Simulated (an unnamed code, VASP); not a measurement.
## SnTe: VASP beside the unnamed code

The input INCAR:

```
PREC     = Accurate       # precision mode
ENCUT    = 520            # plane-wave cutoff, eV
EDIFF    = 1E-6           # SCF threshold, eV
ISMEAR   = -1             # smearing method
SIGMA    = 0.02           # smearing width, eV
LREAL    = False          # projectors in reciprocal space
LASPH    = True           # aspherical terms in the spheres
NELM     = 150            # most SCF steps
ALGO     = Normal         # electronic algorithm
ISIF     = 2              # what is computed and relaxed
LWAVE    = False          # write WAVECAR
LCHARG   = False          # write CHGCAR
MAGMOM   = 0 0 0 0 0 0    # initial moments
LORBIT   = 11             # projections on sites
LSORBIT  = True           # spin-orbit coupling
GGA_COMPAT= False        
LORBMOM  = True         
GGA      = PE             # functional
NBANDS   = 32             # bands
```

Contents of KPOINTS:

```
regular mesh
0
Gamma
  6 6 6
```

File POSCAR:

```
SnTe
1.0
    0.0000000000      3.2050000000      3.2050000000
    3.2050000000      0.0000000000      3.2050000000
    3.2050000000      3.2050000000      0.0000000000
Sn Te
1 1
Direct
    0.0000000000      0.0000000000      0.0000000000
    0.5000000000      0.5000000000      0.5000000000
```

Input for the unnamed code:

```yaml
crystal:
  lattice:
    - [0, 3.205, 3.205]
    - [3.205, 0, 3.205]
    - [3.205, 3.205, 0]
  atoms:
    - { symbol: Sn, position: [0, 0, 0] }
    - { symbol: Te, position: [0.5, 0.5, 0.5] }
kpoints:
  mp_grid: { grid: [6, 6, 6] }
hamiltonian:
  xc: pbe
  pseudopotentials:
    kind: paw_fr
    paw:
      Sn: "pseudopotentials/pbe/paw/dft_paw_generated_hard_1/Sn.paw"
      Te: "pseudopotentials/pbe/paw/dft_paw_generated_hard_1/Te.paw"
scf:
  occupations: { method: fermi_dirac, width: 0.02 }
  convergence: { dr2_threshold: "1e-10 eV" }
  max_iter: 300
output:
  forces: true
  stress: true
  eigenvalues: true
magnetization:
  noncollinear: true
  spin_orbit: true
```

Alike in both runs: task single point; functional PBE; k mesh 6 × 6 × 6; occupations fermi-dirac, width 0.02 eV; non-collinear spin, spin-orbit coupling.

|  | VASP | unnamed code |
| --- | --- | --- |
| version | VASP 6.6.1 | unnamed-code development build |
| potentials or method | VASP PAW PBE potentials, release 64 (Sn_d, Te) | plane waves, PAW datasets (generated hard set |
| plane-wave cutoff (eV) | 520 | 700 |
| valence electrons in the cell | 20 | 38 |

```csv
,VASP,unnamed code,unnamed code less VASP
net moment per atom (μB),0.00,0.00,0.000
```

VASP's potentials hold 20 valence electrons a cell and the unnamed code's 38, so a difference there can come from the potentials and not from the codes.

The command was `mpirun -np 1 vasp_ncl > vasp.out`.
